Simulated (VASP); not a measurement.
# CaF (P4/mmm) in VASP: relaxation of cell and atoms with PBE

Aim: the relaxation of cell and atoms of CaF with PBE.

Everything below comes from runs of VASP 6.6.1. Logs are shortened: lines on timing, memory, paths and dates and some standing lists are left out, and cuts for length are marked.

### 1 The cell of the first run

The structure is tetragonal, space group P4/mmm (No. 123). Conventional cell: a = 3.785 Å, b = 3.785 Å, c = 5.405 Å, α = 90.00°, β = 90.00°, γ = 90.00°. Ca (site symmetry 4/mmm) has 2 F at 1.93 Å and 4 Ca at 2.68 Å within 2.7 Å. Ca (site symmetry 4/mmm) has 4 Ca at 2.68 Å and 8 F at 3.30 Å within 3.5 Å. Within 2.1 Å of F (site symmetry 4mm) lie 1 F at 1.54 Å and 1 Ca at 1.93 Å.

The cell was generated, and may not be a known phase.

### 2 Relaxation of cell and atoms, PBE

Input file INCAR:

```
ALGO = Normal
EDIFF = 1E-7
EDIFFG = -0.04
ENCUT = 1350
GGA = PE
GGA_COMPAT = F
IBRION = 2
ISIF = 3
ISMEAR = 0
LASPH = T
LCHARG = F
LREAL = F
LWAVE = F
NELM = 120
NELMIN = 4
NSW = 90
PREC = Accurate
SIGMA = 0.1
```

Input file KPOINTS:

```
k-points
0
Gamma
  4 4 4
```

Input file POSCAR:

```
CaF
1.0
    3.7850967300      0.0000000000      0.0000000000
    0.0000000000      3.7850967300      0.0000000000
    0.0000000000      0.0000000000      5.4054388500
Ca F
2 2
Direct
    0.5000000000      0.5000000000      0.0000000000
    0.0000000000      0.0000000000      0.0000000000
    0.5000000000      0.5000000000      0.6423762100
    0.5000000000      0.5000000000      0.3576237900
```

Potentials or basis: VASP PAW PBE potentials, release 64 (Ca_sv, F_h).

The run is started by

```sh
cat potpaw_PBE.64/Ca_sv/POTCAR potpaw_PBE.64/F_h/POTCAR > POTCAR
mpirun -np 1 vasp_std > vasp.out
```

OUTCAR:

```text
EDIFF = 1E-7
   EDIFFG = -0.04
   ENCUT = 1350
   GGA = PE
   IBRION = 2
   ISIF = 3
   ISMEAR = 0
   LASPH = T
   LREAL = F
   NELM = 120
   NELMIN = 4
   NSW = 90
   PREC = Accurate

 ion  position               nearest neighbor table
   1  0.500  0.500  0.000-   3 1.93   4 1.93   2 2.68   2 2.68   2 2.68   2 2.68
   2  0.000  0.000  0.000-   1 2.68   1 2.68   1 2.68   1 2.68
   3  0.500  0.500  0.642-   1 1.93
   4  0.500  0.500  0.358-   1 1.93

  LATTYP: Found a simple tetragonal cell.
 ALAT       =     3.7850967300
 C/A-ratio  =     1.4280847322

  Lattice vectors:

 A1 = (   3.7850967300,   0.0000000000,   0.0000000000)
 A2 = (   0.0000000000,   3.7850967300,   0.0000000000)
 A3 = (   0.0000000000,   0.0000000000,   5.4054388500)

Analysis of symmetry for initial positions (statically):
=====================================================================
 Subroutine PRICEL returns:
 Original cell was already a primitive cell.

 Routine SETGRP: Setting up the symmetry group for a
 simple tetragonal supercell.

 Subroutine GETGRP returns: Found 16 space group operations
 (whereof 16 operations were pure point group operations)
 out of a pool of 16 trial point group operations.

The static configuration has the point symmetry D_4h.

Analysis of symmetry for dynamics (positions and initial velocities):
=====================================================================
 Subroutine PRICEL returns:
 Original cell was already a primitive cell.

 Routine SETGRP: Setting up the symmetry group for a
 simple tetragonal supercell.

 Subroutine GETGRP returns: Found 16 space group operations
 (whereof 16 operations were pure point group operations)
 out of a pool of 16 trial point group operations.

The dynamic configuration has the point symmetry D_4h.

 Subroutine INISYM returns: Found 16 space group operations
 (whereof 16 operations are pure point group operations),
 and found     1 'primitive' translations

----------------------------------------------------------------------------------------

                                     Primitive cell

  volume of cell :      77.4435

  direct lattice vectors                    reciprocal lattice vectors
     3.785096730  0.000000000  0.000000000     0.264194041  0.000000000  0.000000000
     0.000000000  3.785096730  0.000000000     0.000000000  0.264194041  0.000000000
     0.000000000  0.000000000  5.405438850     0.000000000  0.000000000  0.184998855

  length of vectors
     3.785096730  3.785096730  5.405438850     0.264194041  0.264194041  0.184998855

  position of ions in fractional coordinates (direct lattice)
     0.500000000  0.500000000  0.000000000
     0.000000000  0.000000000  0.000000000
     0.500000000  0.500000000  0.642376210
     0.500000000  0.500000000  0.357623790

  ion indices of the primitive-cell ions
   primitive index   ion index
                 1           1
                 2           2
                 3           3
                 4           4

----------------------------------------------------------------------------------------

 KPOINTS: k-points

Automatic generation of k-mesh.
 Grid dimensions read from file:
 generate k-points for:    4    4    4

 Generating k-lattice:

  Cartesian coordinates                     Fractional coordinates (reciprocal lattice)
     0.066048510  0.000000000  0.000000000     0.250000000  0.000000000  0.000000000
     0.000000000  0.066048510  0.000000000     0.000000000  0.250000000  0.000000000
     0.000000000  0.000000000  0.046249714     0.000000000  0.000000000  0.250000000

  Length of vectors
     0.066048510  0.066048510  0.046249714

  Shift w.r.t. Gamma in fractional coordinates (k-lattice)
     0.000000000  0.000000000  0.000000000

 Subroutine IBZKPT returns following result:
 ===========================================

 Found     18 irreducible k-points:

 Following reciprocal coordinates:
            Coordinates               Weight
  0.000000  0.000000  0.000000      1.000000
  0.250000  0.000000  0.000000      4.000000
  0.500000  0.000000  0.000000      2.000000
  0.250000  0.250000  0.000000      4.000000
  0.500000  0.250000  0.000000      4.000000
  0.500000  0.500000  0.000000      1.000000
[... 10 lines left out ...]
  0.500000  0.250000  0.500000      4.000000
  0.500000  0.500000  0.500000      1.000000
   k-points           NKPTS =     18   k-points in BZ     NKDIM =     18   number of bands    NBANDS=     21
   number of dos      NEDOS =    301   number of ions     NIONS =      4
   total plane-waves  NPLWV = 161280
   dimension x,y,z NGX =    48 NGY =   48 NGZ =   70
   dimension x,y,z NGXF=    96 NGYF=   96 NGZF=  140
   ions per type =               2   2
   NGX,Y,Z   is equivalent  to a cutoff of  21.08, 21.08, 21.53 a.u.
   NGXF,Y,Z  is equivalent  to a cutoff of  42.16, 42.16, 43.06 a.u.
 SYSTEM =  unknown system
   PREC   = accura    normal or accurate (medium, high low for compatibility)
   ISTART =      0    job   : 0-new  1-cont  2-samecut
   ICHARG =      2    charge: 1-file 2-atom 10-const
   ISPIN  =      1    spin polarized calculation?
   LNONCOLLINEAR =      F non collinear calculations
   LSORBIT =      F    spin-orbit coupling
   LASPH  =      T    aspherical Exc in radial PAW
   ENCUT  = 1350.0 eV  99.22 Ry    9.96 a.u.  11.34 11.34 16.19*2*pi/ulx,y,z
   NELM   =    120;   NELMIN=  4; NELMDL= -5     # of ELM steps
   EDIFF  = 0.1E-06   stopping-criterion for ELM
   LREAL  =      F    real-space projection
   EDIFFG = -.4E-01   stopping-criterion for IOM
   NSW    =     90    number of steps for IOM
   IBRION =      2    ionic relax: 0-MD 1-quasi-New 2-CG
   NFREE  =      1    steps in history (QN), initial steepest desc. (CG)
   ISIF   =      3    stress and relaxation
   ISYM   =      2    0-nonsym 1-usesym 2-fastsym
   POTIM  = 0.5000    time-step for ionic-motion
   TEBEG  =    0.0;   TEEND  =   0.0 temperature during run
   PSTRESS=    0.0 pullay stress
   NELECT =      34.0000    total number of electrons
   NUPDOWN=      -1.0000    fix difference up-down
   EMIN   =  10.00;   EMAX   =-10.00  energy-range for DOS
   EFERMI =   0.00;   METHOD = LEGACY
   ISMEAR =     0;   SIGMA  =   0.10  broadening in eV -4-tet -1-fermi 0-gaus
   EFERMI_NEDOS =   21; number of points for ismear=-14 and -15
   IALGO  =     38    algorithm
   IMIX   =      4    mixing-type and parameters
     AMIX     =   0.40;   BMIX     =  1.00
     AMIX_MAG =   1.60;   BMIX_MAG =  1.00
  volume/ion in A,a.u.               =      19.36       130.65
  Fermi-wavevector in a.u.,A,eV,Ry     =   1.244246  2.351284 21.063825  1.548147
  Thomas-Fermi vector in A             =   2.378521
   LORBIT       =      0    0 simple, 1 ext, 2 COOP (PROOUT), +10 PAW based schemes
   GGA     = PE    functional components
   LHFCALC =     F    Hartree Fock is set to
   AEXX    =    0.0000 exact exchange contribution
   IVDW    =     0    specifies the selected vdW correction
   LEPSILON=     F    determine dielectric tensor
   LRPA    =     F    only Hartree local field effects (RPA)
 conjugate gradient relaxation of ions
 non-spin polarized calculation
 Gauss-broadening in eV      SIGMA  =   0.10
  energy-cutoff  :     1350.00
  volume of cell :       77.44
 maximum number of plane-waves:      8752
 NGX is ok and might be reduce to    48

--------------------------------------- Ionic step        1  -------------------------------------------

 number of electron      34.0000003 magnetization

 Free energy of the ion-electron system (eV)
  ---------------------------------------------------
  ext. energy  EPLUGINS =         0.00000000
  ---------------------------------------------------
  free energy    TOTEN  =        -6.73454316 eV

  energy without entropy =       -6.71588573  energy(sigma->0) =       -6.72521444

 E-fermi :   3.4658     XC(G=0):  -8.4638

 val. band max:        3.4581762169   @ k =   0.5000   0.0000   0.0000
 cond. band min:       3.4840669115   @ k =   0.2500   0.0000   0.0000
 fundamental gap:      0.0258906946
 Fermi energy:         3.4658164291

 k-point     1 :       0.0000    0.0000    0.0000
  band No.  band energies     occupation
      1     -38.9893      2.00000
      2     -36.7836      2.00000
      3     -22.6146      2.00000
      4     -20.9439      2.00000
      5     -20.2661      2.00000
      6     -20.2661      2.00000
[... 13 lines left out ...]
     20       4.4406      0.00000
     21       5.7675      0.00000
[... 504 lines left out ...]
 POSITION                                       TOTAL-FORCE (eV/Angst)
 -----------------------------------------------------------------------------------
      2.09757      2.09757      0.00000        -0.000000     -0.000000      0.000000
      0.00000      0.00000      0.00000        -0.000000     -0.000000      0.000000
      2.09757      2.09757      5.76454        -0.000000      0.000000     -4.392080
      2.09757      2.09757      1.84382         0.000000     -0.000000      4.392080
 -----------------------------------------------------------------------------------
    total drift:                                0.000000     -0.000000      0.000000

  FREE ENERGIE OF THE ION-ELECTRON SYSTEM (eV)
  ---------------------------------------------------
  free  energy   TOTEN  =       -11.9426950481 eV

  energy  without entropy=      -11.9319720346  energy(sigma->0) =      -11.93733354

[... ionic steps 4 to 16 ...]

--------------------------------------- Ionic step       17  -------------------------------------------

 number of electron      34.0000009 magnetization

------------------------ aborting loop because EDIFF is reached ----------------------------------------

  FORCE on cell =-STRESS in cart. coord.  units (eV):
  Direction    XX          YY          ZZ          XY          YZ          ZX
  --------------------------------------------------------------------------------------
  -------------------------------------------------------------------------------------
  Total        0.3287476      0.3287476     -1.4312302      0.0000000      0.0000000     -0.0000000
  in kB        3.0676280      3.0676280    -13.3551737      0.0000000      0.0000000     -0.0000000
  external PRESSURE =      -2.4066393 kB  Pullay stress =       0.0000000 kB

 VOLUME and BASIS-vectors are now :
 -----------------------------------------------------------------------------
  energy-cutoff  :     1350.00
  volume of cell :      171.70
      direct lattice vectors                 reciprocal lattice vectors
     4.942583367 -0.000000000 -0.000000000     0.202323345 -0.000000000 -0.000000000
     0.000000000  4.942583367  0.000000000     0.000000000  0.202323345  0.000000000
     0.000000000 -0.000000000  7.028498174     0.000000000 -0.000000000  0.142277906
[... 39 lines left out ...]
 POSITION                                       TOTAL-FORCE (eV/Angst)
 -----------------------------------------------------------------------------------
      2.46625      2.46625     -0.00000        -0.000000     -0.000000      0.000000
      0.00000      0.00000      0.00000        -0.000000     -0.000000      0.000000
      2.46625      2.46625      5.01204         0.000000     -0.000000      0.062885
      2.46625      2.46625      2.02816        -0.000000      0.000000     -0.062885
 -----------------------------------------------------------------------------------
    total drift:                                0.000000     -0.000000      0.000000

  FREE ENERGIE OF THE ION-ELECTRON SYSTEM (eV)
  ---------------------------------------------------
  free  energy   TOTEN  =       -13.5141416895 eV

  energy  without entropy=      -13.4960691308  energy(sigma->0) =      -13.50510541

--------------------------------------- Ionic step       19  -------------------------------------------

 number of electron      34.0000007 magnetization

 Free energy of the ion-electron system (eV)
  ---------------------------------------------------
  ext. energy  EPLUGINS =         0.00000000
  ---------------------------------------------------
  free energy    TOTEN  =       -13.51970181 eV

  energy without entropy =      -13.50443203  energy(sigma->0) =      -13.51206692

 E-fermi :  -1.1886     XC(G=0):  -5.6331

 val. band max:       -1.2080546254   @ k =   0.5000   0.0000   0.5000
 cond. band min:      -1.1045975581   @ k =   0.0000   0.0000   0.0000
 fundamental gap:      0.1034570674
 Fermi energy:        -1.1885681305

 k-point     1 :       0.0000    0.0000    0.0000
  band No.  band energies     occupation
      1     -44.7333      2.00000
      2     -41.1398      2.00000
      3     -25.6839      2.00000
      4     -25.6839      2.00000
      5     -25.6796      2.00000
      6     -23.7672      2.00000
[... 13 lines left out ...]
     20       0.3938      0.00000
     21       0.6263      0.00000
[... 428 lines left out ...]
 POSITION                                       TOTAL-FORCE (eV/Angst)
 -----------------------------------------------------------------------------------
      2.48757      2.48757      6.97257        -0.000000      0.000000     -0.000000
     -0.00000     -0.00000      6.97257        -0.000000      0.000000     -0.000000
      2.48757      2.48757      4.94880        -0.000000     -0.000000      0.012030
      2.48757      2.48757      2.02377         0.000000      0.000000     -0.012030
 -----------------------------------------------------------------------------------
    total drift:                                0.000000     -0.000000      0.000000

  FREE ENERGIE OF THE ION-ELECTRON SYSTEM (eV)
  ---------------------------------------------------
  free  energy   TOTEN  =       -13.5197018050 eV

  energy  without entropy=      -13.5044320323  energy(sigma->0) =      -13.51206692

 reached required accuracy - stopping structural energy minimisation
```

Run time: 48 min. Hardware: 1 thread of Intel Xeon Platinum 8259CL at 2.50GHz (Skylake/Cascade Lake), shared host; peak memory 0.52 GiB.

Results:

* Free energy: -13.5197 eV
* Relaxed volume: 43.15 Å³/atom
* Relaxed cell: a = 4.975 Å, b = 4.975 Å, c = 6.973 Å, α = 90.00°, β = 90.00°, γ = 90.00°
* Space group after relaxing (to 0.1 Å): P4/mmm (No. 123)
* Pressure after relaxing: 0.0 GPa
* Largest force after relaxing: 0.012 eV/Å
* Band gap on the k mesh: zero (bands 17 and 18 overlap by 0.43 eV)

Forces on the atoms (eV/Å):
```
Ca   0.000  0.000  0.000
Ca   0.000  0.000  0.000
F    0.000  0.000  0.012
F    0.000  0.000 -0.012
```

Final structure:
```
Ca F
1.0
     4.97513    0.00000    0.00000
     0.00000    4.97513    0.00000
     0.00000    0.00000    6.97257
Ca F
2 2
Direct
  0.50000 0.50000 0.00000
  0.00000 0.00000 0.00000
  0.50000 0.50000 0.70975
  0.50000 0.50000 0.29025
```

Levels at points of the mesh, in eV from the Fermi level:
```csv
k point,band 15,band 16,band 17,band 18,band 19,band 20
"(0.00, 0.00, 0.00)",-2.72,-2.04,-1.91,0.08,0.94,1.58
"(0.50, 0.00, 0.00)",-2.72,-1.90,-0.39,-0.05,1.34,1.44
"(0.50, 0.50, 0.00)",-2.84,-1.90,0.34,0.39,1.43,1.53
"(0.00, 0.00, 0.50)",-2.62,-2.47,-1.97,0.09,0.94,1.75
"(0.50, 0.00, 0.50)",-2.62,-2.46,-0.37,-0.02,1.34,1.39
"(0.50, 0.50, 0.50)",-2.72,-2.45,0.37,0.39,1.45,1.52
```

Caveat: the k points lie up to 0.32 Å⁻¹ apart in the final cell; the volume moved by over 15 % at a fixed basis, so the end points are rough.

The gap in the log of VASP goes by the Fermi energy; the results here count the filled bands.